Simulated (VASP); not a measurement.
Wanted: the native input for a VASP 6.6.1 run.

| Item | Value |
| --- | --- |
| Task | relaxation of the atoms |
| Functional | PBE |
| Potentials or basis | VASP PAW PBE potentials, release 64 (Mg, O) |
| Cutoff | 520 eV |
| k mesh | 2 × 2 × 2, shifted |
| Occupations | gaussian, width 0.02 eV |
| Spin | no spin polarisation |
| Dipole correction | no |
| Further INCAR settings | LREAL = Auto; ALGO = Normal; EDIFF = 1e-06; IBRION = 2; EDIFFG = -0.03; NSW = 45 |

The structure of MgO lies in POSCAR:

```
MgO
1.0
    4.2535896649     -4.2535896649      4.2535896649
   -4.2535896649      4.2535896649      4.2535896649
   -4.2535896649     -4.2535896649     -4.2535896649
Mg O
16 16
Direct
    0.2470880764      0.7389635718     -0.0005920725
    0.5030432594      0.7445928266      0.7495188743
    0.7540100690      0.7482837630      0.5052459057
    0.0066537463      0.0075627183      1.0006750424
    0.2548596367     -0.0081479871      0.7551554031
   -0.0010575818      0.7556865154      0.2572226105
    0.7487253427      0.2494644159     -0.0077500880
    0.4839953535     -0.0086426709      0.4873463392
    0.7580082691      0.0048788787      0.2504398565
    0.0049808509      0.2430866783      0.7533006601
    0.5105041431      0.5075796896      0.0081899685
    0.2570008733      0.2507993617      0.5047474017
    0.7541368709      0.5047666693      0.7574163881
    0.5006753723      0.2534077157      0.2468750005
    0.0014261194      0.5077094238      0.5037651752
    0.2449662542      0.4945215833      0.2467353801
    0.2574938022      0.0179383227      0.2646488638
    0.4880679313     -0.0010853675     -0.0061121075
    0.7490409295     -0.0069704705      0.7576585629
    0.0097696774      0.2454409334      0.2595784888
    0.2578698248      0.2440685210      0.0055079861
    0.0094378002      0.0103666601      0.5100723079
    0.7485767629      0.5063737121      0.2501732056
    0.4997421252      0.2553900467      0.7489427365
    0.7530859235      0.2597108102      0.5057628106
    0.0077392062      0.4970445378     -0.0035852081
    0.5033895426      0.7475621744      0.2623688346
    0.2476299809      0.4927689675      0.7497251874
    0.7498916007      0.7558626519      0.0032766575
    0.5000782070      0.4966533960      0.5041487575
   -0.0064907738      0.7543488607      0.7442089838
    0.2482327993      0.7573261671      0.5030701378
```

One way to write it, as run:

INCAR

```
SYSTEM = MgO
PREC = Accurate ; ENCUT = 520
EDIFF = 1E-6 ; ISMEAR = 0
SIGMA = 0.02 ; LREAL = Auto
LASPH = .True. ; NELM = 60
ALGO = Normal ; ISIF = 2
LWAVE = .False. ; LCHARG = .False.
GGA = PE ; IBRION = 2
NSW = 45 ; EDIFFG = -0.03
KPAR = 2
```

KPOINTS

```
Automatic mesh
0
Gamma
  2 2 2
  0.5 0.5 0.5
```

Potentials or basis: VASP PAW PBE potentials, release 64 (Mg, O).

Command:

```sh
$ cat potpaw_PBE.64/Mg/POTCAR potpaw_PBE.64/O/POTCAR > POTCAR
$ mpirun -np 2 vasp_std > vasp.out
```

Results of the run:

| Item | Value |
| --- | --- |
| Energy gained by relaxing | 25.4 meV/atom |
| Ionic steps | 8 |
| Pressure after relaxing | -0.7 GPa |
| Largest force after relaxing | 0.028 eV/Å |
| Band gap on the k mesh | 5.88 eV |

Caveat: a shifted mesh leaves out Γ, where band edges can lie.

Run time: 18 min on 2 MPI ranks on Intel(R) Xeon(R) Platinum 8259CL CPU @ 2.50GHz (Skylake/Cascade Lake) (shared host), peak memory 0.49 GiB a rank.
